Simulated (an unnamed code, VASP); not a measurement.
Two plane-wave programs on Al2O3

Contents of INCAR:

```
PREC = Accurate ; ENCUT = 600
EDIFF = 1E-6 ; ISMEAR = -1
SIGMA = 0.05 ; LREAL = F
LASPH = T ; NELM = 80
ALGO = Normal ; ISIF = 3
LWAVE = F ; LCHARG = F
GGA = PE ; IBRION = 2
NSW = 60 ; EDIFFG = -0.01
```

The input KPOINTS:

```
Automatic mesh
0
Gamma
  10 10 4
```

POSCAR

```
Al2O3
1.0
    3.0174825440      0.0000000000      0.0000000000
   -1.5087412720      2.6132165386      0.0000000000
    0.0000000000      0.0000000000      7.5746360022
Al O
2 3
Direct
    0.0000000000      0.0000000000      0.7220490000
    0.0000000000      0.0000000000      0.2779510000
    0.0000000000      0.0000000000      0.5000000000
    0.6666666667      0.3333333333      0.8005460000
    0.3333333333      0.6666666667      0.1994540000
```

input.yaml

```yaml
crystal:
  lattice:
    - [3.017482544, 0.0, 0.0]
    - [-1.508741272, 2.6132165386, 0.0]
    - [0.0, 0.0, 7.5746360022]
  atoms:
    - { symbol: Al, position: [0.0, 0.0, 0.722049] }
    - { symbol: Al, position: [0.0, 0.0, 0.277951] }
    - { symbol: O, position: [0.0, 0.0, 0.5] }
    - { symbol: O, position: [0.6666666667, 0.3333333333, 0.800546] }
    - { symbol: O, position: [0.3333333333, 0.6666666667, 0.199454] }
hamiltonian:
  xc: pbe
  pseudopotentials: { kind: paw }
kpoints:
  mp_grid: { grid: [10, 10, 4] }
scf:
  occupations: { method: fermi_dirac, width: 0.05 }
output:
  forces: true
  stress: true
  eigenvalues: true
relax:
  f_tol: 0.01
  max_steps: 40
  cell: { stress_tol: 0.05 }
```

Alike in both runs: task relaxation of cell and atoms; functional PBE; k mesh 10 × 10 × 4; occupations fermi-dirac, width 0.05 eV; no spin polarisation.

|  | VASP | unnamed code |
| --- | --- | --- |
| version | VASP 6.6.1 | unnamed code |
| potentials or method | VASP PAW PBE potentials, release 64 (Al, O) | unnamed-code PAW |
| plane-wave cutoff (eV) | 600 | 420 |
| valence electrons in the cell | 24 | 24 |

The unnamed code gave:

- gap on the k mesh at the Fermi level, each at its own relaxed structure (eV): 2.41
- relaxed volume (Å³/atom): 13.27
- relaxed length of the cell vector where the two differ most in proportion (Å): 8.437

Problem. Estimate VASP's values.

Solution. gap on the k mesh at the Fermi level, each at its own relaxed structure (eV): 2.37; relaxed volume (Å³/atom): 12.88; relaxed length of the cell vector where the two differ most in proportion (Å): 8.202.

Noted on the unnamed code's run: the plane-wave basis is chosen anew once the cell has moved, so the energies of steps on either side of that aren't comparable.

How long it took:

- unnamed code: 53 s of wall time on 1 thread of an Intel Xeon at 2.3 GHz, started by `dft run input.yaml --threads 1 --pin off --max-ram 3584MiB --backend cpu --events-out ev --progress --plain --runs-dir out`.

Each time is that of a single run on a shared host, so it is rough. The unnamed code's time covers its whole relaxation, of 23 steps. The unnamed code was a development build. These times show the scale of the cost.
